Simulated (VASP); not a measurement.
Write the native input for VASP 6.6.1 that does the following.

* Task: single point
* Functional: PBE
* Potentials or basis: VASP PAW PBE potentials, release 64 (Cu)
* Cutoff: 600 eV
* k mesh: 7 × 7 × 7
* Occupations: gaussian, width 0.1 eV
* Spin: no spin polarisation
* Dipole correction: no
* Further INCAR settings: ALGO = Normal; EDIFF = 1e-06; NBANDS = 12

The structure of Cu lies in POSCAR:

```
Cu
1.0
   -2.4045320000      2.4045320000      4.6055550000
    2.4045320000     -2.4045320000      4.6055550000
    2.4045320000      2.4045320000     -4.6055550000
Cu
1
Direct
    0.0000000000      0.0000000000      0.0000000000
```

The input as run:

INCAR

```
PREC     = Accurate       # precision mode
ENCUT    = 600            # plane-wave cutoff, eV
EDIFF    = 1E-6           # SCF threshold, eV
ISMEAR   = 0              # smearing method
SIGMA    = 0.1            # smearing width, eV
LREAL    = False          # projectors in reciprocal space
LASPH    = True           # aspherical terms in the spheres
NELM     = 120            # most SCF steps
ALGO     = Normal         # electronic algorithm
ISIF     = 2              # what is computed and relaxed
LWAVE    = False          # write WAVECAR
LCHARG   = False          # write CHGCAR
GGA      = PE             # functional
NBANDS   = 12             # bands
GGA_COMPAT= False
```

KPOINTS

```
regular mesh
0
Gamma
  7 7 7
```

Potentials or basis: VASP PAW PBE potentials, release 64 (Cu).

Launch:

```sh
$ cat potpaw_PBE.64/Cu/POTCAR > POTCAR
$ mpirun -np 1 vasp_std > vasp.out
```

Results of the run:

The pressure is -0.8 GPa.

Run time: 56 s on 1 thread of AMD EPYC 7R43 64-Core Processor (Zen 3) (shared host), peak memory 0.29 GiB.
